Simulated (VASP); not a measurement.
Wanted: the native input for a VASP 6.6.1 run.

```yaml
Task: single point
Functional: PBE
Potentials_or_basis: VASP PAW PBE potentials, release 64 (Ni, O)
Cutoff: 520 eV
k_mesh: 16 × 16 × 16
Occupations: fermi-dirac, width 0.03 eV
Spin: collinear spin, ferromagnetic start
Starting_moments: "[1.5, 0.0] μB"
Dipole_correction: no
Further_INCAR_settings: ALGO = Normal; EDIFF = 1e-07; NBANDS = 19
```

The structure of NiO (rocksalt type) lies in POSCAR:

```
NiO
1.0
    0.0000000000      2.1498341952      2.1498341952
    2.1498341952      0.0000000000      2.1498341952
    2.1498341952      2.1498341952      0.0000000000
Ni O
1 1
Direct
    0.0000000000      0.0000000000      0.0000000000
    0.5000000000      0.5000000000      0.5000000000
```

This cell differs from its parent crystal: volume scaled by 1.06.

One way to write it, as run:

INCAR

```
PREC = Accurate
ENCUT = 520
EDIFF = 1E-7
ISMEAR = -1
SIGMA = 0.03
LREAL = False
LASPH = True
NELM = 150
ALGO = Normal
ISIF = 2
LWAVE = False
LCHARG = True
ISPIN = 2
MAGMOM = 1.5 0
LORBIT = 11
LMAXMIX = 4
GGA = PE
LELF = True
LVHAR = True
NBANDS = 19
```

KPOINTS

```
regular mesh
0
Gamma
  16 16 16
```

Potentials or basis: VASP PAW PBE potentials, release 64 (Ni, O).

Command:

```bash
$ cat potpaw_PBE.64/Ni/POTCAR potpaw_PBE.64/O/POTCAR > POTCAR
$ mpirun -np 1 vasp_std > vasp.out
```

It gave:

The pressure is -9.1 GPa and the net moment is 1.89 μB per cell. The site moments are Ni +1.54; O +0.30 μB and the valence electrons inside the program's atomic spheres are Ni 8.83; O 4.94.

Caveat: a cell with one magnetic atom can't hold antiferromagnetic order, which such compounds often take.

It took 2.6 min on 1 thread of AMD EPYC 7R43 64-Core Processor (Zen 3) (shared host), peak memory 0.17 GiB.
